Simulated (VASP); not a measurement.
Wanted: the native input for a VASP 6.6.1 run.

```
Task                   : relaxation of cell and atoms
Functional             : PBE
Dispersion             : D3(BJ)
Potentials or basis    : VASP PAW PBE potentials, release 64 (Sr_sv, Cl)
Cutoff                 : 500 eV
k mesh                 : 6 × 6 × 6
Occupations            : gaussian, width 0.02 eV
Spin                   : no spin polarisation
Dipole correction      : no
Further INCAR settings : ALGO = Normal; EDIFF = 1e-07; IBRION = 2; EDIFFG = -0.002; NSW = 100; ISIF = 3
```

The structure of SrCl2 lies in POSCAR:

```
SrCl2
1.0
    0.0000000000      3.4997473200      3.4997473200
    3.4997473200      0.0000000000      3.4997473200
    3.4997473200      3.4997473200      0.0000000000
Sr Cl
1 2
Direct
    0.0000000000      0.0000000000      0.0000000000
    0.7500000000      0.7500000000      0.7500000000
    0.2500000000      0.2500000000      0.2500000000
```

These files were run (other wordings do the same):

INCAR

```
PREC = Accurate ; ENCUT = 500
EDIFF = 1E-7 ; ISMEAR = 0
SIGMA = 0.02 ; LREAL = F
LASPH = T ; NELM = 120
ALGO = Normal ; ISIF = 3
LWAVE = F ; LCHARG = F
GGA = PE ; IVDW = 12
IBRION = 2 ; NSW = 100
EDIFFG = -0.002 ; GGA_COMPAT = F
NELMIN = 4
```

KPOINTS

```
Automatic mesh
0
Gamma
  6 6 6
```

Potentials or basis: VASP PAW PBE potentials, release 64 (Sr_sv, Cl).

Command:

```console
$ cat potpaw_PBE.64/Sr_sv/POTCAR potpaw_PBE.64/Cl/POTCAR > POTCAR
$ mpirun -np 1 vasp_std > vasp.out
```

Results of the run:

The relaxed volume is 28.12 Å³/atom and the relaxed cell is a = 4.923 Å, b = 4.923 Å, c = 4.923 Å, α = 60.00°, β = 60.00°, γ = 60.00°. The space group after relaxing (to 0.1 Å) is Fm-3m (No. 225) and the energy gained by relaxing is 0.8 meV/atom. The ionic steps are 3 and the pressure after relaxing is 0.0 GPa. The band gap on the k mesh is 5.36 eV (least direct gap 5.50 eV) and the dispersion energy per atom is -0.223 eV.

It took 63 s on 1 thread of Intel(R) Xeon(R) Processor (Emerald Rapids), with other jobs on the host, peak memory 0.23 GiB.
